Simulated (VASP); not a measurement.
# GaP (F-43m) in VASP: notebook

The runs below take GaP through single point, with PBE.

Everything below comes from runs of VASP 6.6.1. Logs are shortened: lines on timing, memory, paths and dates and some standing lists are left out, and cuts for length are marked.

**Measured values to compare with.**

“Stacking defects in GaP nanowires: Electronic structure and optical properties”, 2018, arxiv:1810.01194 quotes, for a bulk crystal of GaP at 10 K: band gap 2.34 eV (indirect).

The results are compared with them further down.

## Step 1: The cell of the first run

Symmetry: F-43m, No. 216, cubic system. The conventional cell has a = 5.450 Å, b = 5.450 Å, c = 5.450 Å, α = 90.00°, β = 90.00°, γ = 90.00°. Within 3.1 Å of Ga (site symmetry -43m) lie 4 P at 2.36 Å. P (site symmetry -43m) has 4 Ga at 2.36 Å within 3.1 Å.

## Step 2: Single point, PBE (20.24 Å³/atom)

INCAR

```
SYSTEM = GaP
  PREC = Accurate
  ENCUT = 500
  EDIFF = 1E-6
  ISMEAR = 0
  SIGMA = 0.02
  LREAL = .False.
  LASPH = .True.
  NELM = 120
  ALGO = Normal
  ISIF = 2
  LWAVE = .False.
  LCHARG = .False.
  GGA = PE
  NBANDS = 16
  GGA_COMPAT = .False.
```

KPOINTS

```
regular mesh
0
Gamma
  12 12 12
  0 0 0
```

POSCAR

```
GaP
1.0
    0.0000000000      2.7252472898      2.7252472898
    2.7252472898      0.0000000000      2.7252472898
    2.7252472898      2.7252472898      0.0000000000
Ga P
1 1
Direct
    0.0000000000      0.0000000000      0.0000000000
    0.2500000000      0.2500000000      0.2500000000
```

Potentials or basis: VASP PAW PBE potentials, release 64 (Ga_d, P).

Command:

```console
$ cat potpaw_PBE.64/Ga_d/POTCAR potpaw_PBE.64/P/POTCAR > POTCAR
$ mpirun -np 1 vasp_std > vasp.out
```

OUTCAR:

```text
SYSTEM = GaP
   PREC = Accurate
   ENCUT = 500
   EDIFF = 1E-6
   ISMEAR = 0
   LREAL = .False.
   LASPH = .True.
   NELM = 120
   ISIF = 2
   GGA = PE

 ion  position               nearest neighbor table
   1  0.000  0.000  0.000-   2 2.36   2 2.36   2 2.36   2 2.36
   2  0.250  0.250  0.250-   1 2.36   1 2.36   1 2.36   1 2.36

  LATTYP: Found a face centered cubic cell.
 ALAT       =     5.4504945796

  Lattice vectors:

 A1 = (   0.0000000000,   2.7252472898,   2.7252472898)
 A2 = (   2.7252472898,   0.0000000000,   2.7252472898)
 A3 = (   2.7252472898,   2.7252472898,   0.0000000000)

Analysis of symmetry for initial positions (statically):
=====================================================================
 Subroutine PRICEL returns:
 Original cell was already a primitive cell.

 Routine SETGRP: Setting up the symmetry group for a
 face centered cubic supercell.

 Subroutine GETGRP returns: Found 24 space group operations
 (whereof 24 operations were pure point group operations)
 out of a pool of 48 trial point group operations.

The static configuration has the point symmetry T_d .

Analysis of symmetry for dynamics (positions and initial velocities):
=====================================================================
 Subroutine PRICEL returns:
 Original cell was already a primitive cell.

 Routine SETGRP: Setting up the symmetry group for a
 face centered cubic supercell.

 Subroutine GETGRP returns: Found 24 space group operations
 (whereof 24 operations were pure point group operations)
 out of a pool of 48 trial point group operations.

The dynamic configuration has the point symmetry T_d .

 Subroutine INISYM returns: Found 24 space group operations
 (whereof 24 operations are pure point group operations),
 and found     1 'primitive' translations

----------------------------------------------------------------------------------------

                                     Primitive cell

  volume of cell :      40.4807

  direct lattice vectors                    reciprocal lattice vectors
     0.000000000  2.725247290  2.725247290    -0.183469589  0.183469589  0.183469589
     2.725247290  0.000000000  2.725247290     0.183469589 -0.183469589  0.183469589
     2.725247290  2.725247290  0.000000000     0.183469589  0.183469589 -0.183469589

  length of vectors
     3.854081678  3.854081678  3.854081678     0.317778650  0.317778650  0.317778650

  position of ions in fractional coordinates (direct lattice)
     0.000000000  0.000000000  0.000000000
     0.250000000  0.250000000  0.250000000

  ion indices of the primitive-cell ions
   primitive index   ion index
                 1           1
                 2           2

----------------------------------------------------------------------------------------

 KPOINTS: regular mesh

Automatic generation of k-mesh.
 Grid dimensions read from file:
 generate k-points for:   12   12   12

 Generating k-lattice:

  Cartesian coordinates                     Fractional coordinates (reciprocal lattice)
    -0.015289132  0.015289132  0.015289132     0.083333333  0.000000000  0.000000000
     0.015289132 -0.015289132  0.015289132     0.000000000  0.083333333  0.000000000
     0.015289132  0.015289132 -0.015289132     0.000000000  0.000000000  0.083333333

  Length of vectors
     0.026481554  0.026481554  0.026481554

  Shift w.r.t. Gamma in fractional coordinates (k-lattice)
     0.000000000  0.000000000  0.000000000

 Subroutine IBZKPT returns following result:
 ===========================================

 Found     72 irreducible k-points:

 Following reciprocal coordinates:
            Coordinates               Weight
  0.000000  0.000000  0.000000      1.000000
  0.083333  0.000000  0.000000      8.000000
  0.166667  0.000000  0.000000      8.000000
  0.250000  0.000000  0.000000      8.000000
  0.333333  0.000000  0.000000      8.000000
  0.416667  0.000000  0.000000      8.000000
[... 16 lines left out ...]
  0.500000  0.166667  0.000000     24.000000
 -0.416667  0.166667  0.000000     24.000000
 [... further k-points ...]
   k-points           NKPTS =     72   k-points in BZ     NKDIM =     72   number of bands    NBANDS=     16
   number of dos      NEDOS =    301   number of ions     NIONS =      2
   total plane-waves  NPLWV =  21952
   dimension x,y,z NGX =    28 NGY =   28 NGZ =   28
   dimension x,y,z NGXF=    56 NGYF=   56 NGZF=   56
   ions per type =               1   1
   NGX,Y,Z   is equivalent  to a cutoff of  12.08, 12.08, 12.08 a.u.
   NGXF,Y,Z  is equivalent  to a cutoff of  24.16, 24.16, 24.16 a.u.
 SYSTEM =  GaP
   PREC   = accura    normal or accurate (medium, high low for compatibility)
   ISTART =      0    job   : 0-new  1-cont  2-samecut
   ICHARG =      2    charge: 1-file 2-atom 10-const
   ISPIN  =      1    spin polarized calculation?
   LNONCOLLINEAR =      F non collinear calculations
   LSORBIT =      F    spin-orbit coupling
   LASPH  =      T    aspherical Exc in radial PAW
   ENCUT  =  500.0 eV  36.75 Ry    6.06 a.u.   7.03  7.03  7.03*2*pi/ulx,y,z
   NELM   =    120;   NELMIN=  2; NELMDL= -5     # of ELM steps
   EDIFF  = 0.1E-05   stopping-criterion for ELM
   LREAL  =      F    real-space projection
   EDIFFG = 0.1E-04   stopping-criterion for IOM
   NSW    =      0    number of steps for IOM
   IBRION =     -1    ionic relax: 0-MD 1-quasi-New 2-CG
   NFREE  =      0    steps in history (QN), initial steepest desc. (CG)
   ISIF   =      2    stress and relaxation
   ISYM   =      2    0-nonsym 1-usesym 2-fastsym
   POTIM  = 0.5000    time-step for ionic-motion
   TEBEG  =    0.0;   TEEND  =   0.0 temperature during run
   PSTRESS=    0.0 pullay stress
   NELECT =      18.0000    total number of electrons
   NUPDOWN=      -1.0000    fix difference up-down
   EMIN   =  10.00;   EMAX   =-10.00  energy-range for DOS
   EFERMI =   0.00;   METHOD = LEGACY
   ISMEAR =     0;   SIGMA  =   0.02  broadening in eV -4-tet -1-fermi 0-gaus
   EFERMI_NEDOS =   21; number of points for ismear=-14 and -15
   IALGO  =     38    algorithm
   IMIX   =      4    mixing-type and parameters
     AMIX     =   0.40;   BMIX     =  1.00
     AMIX_MAG =   1.60;   BMIX_MAG =  1.00
  volume/ion in A,a.u.               =      20.24       136.59
  Fermi-wavevector in a.u.,A,eV,Ry     =   1.249539  2.361286 21.243419  1.561347
  Thomas-Fermi vector in A             =   2.383575
   LORBIT       =      0    0 simple, 1 ext, 2 COOP (PROOUT), +10 PAW based schemes
   GGA     = PE    functional components
   LHFCALC =     F    Hartree Fock is set to
   AEXX    =    0.0000 exact exchange contribution
   IVDW    =     0    specifies the selected vdW correction
   LEPSILON=     F    determine dielectric tensor
   LRPA    =     F    only Hartree local field effects (RPA)
 non-spin polarized calculation
 Gauss-broadening in eV      SIGMA  =   0.02
  energy-cutoff  :      500.00
  volume of cell :       40.48
 maximum number of plane-waves:      1056
   NGX = 13   NGY = 13   NGZ = 13

 number of electron      18.0000016 magnetization

 Free energy of the ion-electron system (eV)
  ---------------------------------------------------
  ext. energy  EPLUGINS =         0.00000000
  ---------------------------------------------------
  free energy    TOTEN  =        -9.11836549 eV

  energy without entropy =       -9.11836549  energy(sigma->0) =       -9.11836549

 E-fermi :   4.7507     XC(G=0):  -9.8337

 val. band max:        4.6508285117   @ k =   0.0000   0.0000   0.0000
 cond. band min:       6.2443880544   @ k =   0.4167   0.4167   0.0000
 fundamental gap:      1.5935595427
 Fermi energy:         4.7506836038

 k-point     1 :       0.0000    0.0000    0.0000
  band No.  band energies     occupation
      1      -9.8982      2.00000
      2      -9.8982      2.00000
      3      -9.8982      2.00000
      4      -9.7985      2.00000
      5      -9.7985      2.00000
      6      -7.8407      2.00000
[... 8 lines left out ...]
     15      14.4391      0.00000
     16      14.4391      0.00000

 k-point     2 :       0.0833    0.0000    0.0000
  band No.  band energies     occupation
      1      -9.9046      2.00000
      2      -9.8961      2.00000
      3      -9.8961      2.00000
      4      -9.7985      2.00000
      5      -9.7985      2.00000
      6      -7.7501      2.00000
[... 8 lines left out ...]
     15      14.0814      0.00000
     16      14.0814      0.00000

 k-point     3 :       0.1667    0.0000    0.0000
  band No.  band energies     occupation
      1      -9.9212      2.00000
      2      -9.8904      2.00000
      3      -9.8904      2.00000
      4      -9.7984      2.00000
      5      -9.7984      2.00000
      6      -7.4845      2.00000
[... 8 lines left out ...]
     15      13.6204      0.00000
     16      14.7093      0.00000

 k-point     4 :       0.2500    0.0000    0.0000
  band No.  band energies     occupation
      1      -9.9422      2.00000
      2      -9.8835      2.00000
      3      -9.8835      2.00000
      4      -9.7972      2.00000
      5      -9.7972      2.00000
      6      -7.0648      2.00000
[... 8 lines left out ...]
     15      13.6340      0.00000
     16      14.5804      0.00000
[... 324 lines left out ...]
 k-point    22 :       0.4167    0.1667    0.0000
  band No.  band energies     occupation
      1      -9.9771      2.00000
      2      -9.8690      2.00000
      3      -9.8638      2.00000
      4      -9.8070      2.00000
      5      -9.7876      2.00000
      6      -6.0782      2.00000
[... 8 lines left out ...]
     15      16.2179      0.00000
     16      16.2230      0.00000

 k-point    23 :       0.5000    0.1667    0.0000
  band No.  band energies     occupation
      1      -9.9832      2.00000
      2      -9.8684      2.00000
      3      -9.8623      2.00000
      4      -9.8026      2.00000
      5      -9.7888      2.00000
      6      -5.6333      2.00000
[... 8 lines left out ...]
     15      16.3563      0.00000
     16      16.9390      0.00000

 k-point    24 :      -0.4167    0.1667    0.0000
  band No.  band energies     occupation
      1      -9.9828      2.00000
      2      -9.8690      2.00000
      3      -9.8633      2.00000
      4      -9.7981      2.00000
      5      -9.7925      2.00000
      6      -5.5567      2.00000
[... 8 lines left out ...]
     15      15.0109      0.00000
     16      16.6621      0.00000

 [... further k-points ...]

------------------------ aborting loop because EDIFF is reached ----------------------------------------

  FORCE on cell =-STRESS in cart. coord.  units (eV):
  Direction    XX          YY          ZZ          XY          YZ          ZX
  --------------------------------------------------------------------------------------
  -------------------------------------------------------------------------------------
  Total        0.6110380      0.6110380      0.6110380      0.0000000     -0.0000000      0.0000000
  in kB       24.1841614     24.1841614     24.1841614      0.0000000     -0.0000000      0.0000000
  external PRESSURE =      24.1841614 kB  Pullay stress =       0.0000000 kB

 VOLUME and BASIS-vectors are now :
 -----------------------------------------------------------------------------
  energy-cutoff  :      500.00
  volume of cell :       40.48
      direct lattice vectors                 reciprocal lattice vectors
     0.000000000  2.725247290  2.725247290    -0.183469589  0.183469589  0.183469589
     2.725247290  0.000000000  2.725247290     0.183469589 -0.183469589  0.183469589
     2.725247290  2.725247290  0.000000000     0.183469589  0.183469589 -0.183469589

 POSITION                                       TOTAL-FORCE (eV/Angst)
 -----------------------------------------------------------------------------------
      0.00000      0.00000      0.00000        -0.000000      0.000000      0.000000
      1.36262      1.36262      1.36262         0.000000     -0.000000     -0.000000
 -----------------------------------------------------------------------------------
    total drift:                                0.000001      0.000001      0.000001

  FREE ENERGIE OF THE ION-ELECTRON SYSTEM (eV)
  ---------------------------------------------------
  free  energy   TOTEN  =        -9.1183654947 eV

  energy  without entropy=       -9.1183654947  energy(sigma->0) =       -9.11836549
```

Run time: 32 s. Hardware: 1 thread of Intel Xeon 8259CL, shared host; peak memory 0.18 GiB.

Results:

* Free energy: -9.1184 eV
* Pressure: 2.4 GPa
* Band gap on the k mesh: 1.59 eV (least direct gap 1.83 eV)

Levels at points of the mesh, in eV from the valence-band top:
| k point | band 6 | band 7 | band 8 | band 9 | band 10 | band 11 | band 12 | band 13 |
| --- | --- | --- | --- | --- | --- | --- | --- | --- |
| (0.00, 0.00, 0.00) | -12.49 | 0.00 | 0.00 | 0.00 | 1.83 | 3.89 | 3.89 | 3.89 |
| (0.50, 0.00, 0.00) | -10.43 | -6.63 | -1.12 | -1.12 | 1.67 | 4.72 | 4.72 | 8.29 |
| (0.50, 0.50, 0.00) | -9.53 | -6.75 | -2.68 | -2.68 | 1.66 | 1.82 | 10.60 | 10.60 |

(Continued in part 2 of 3.)
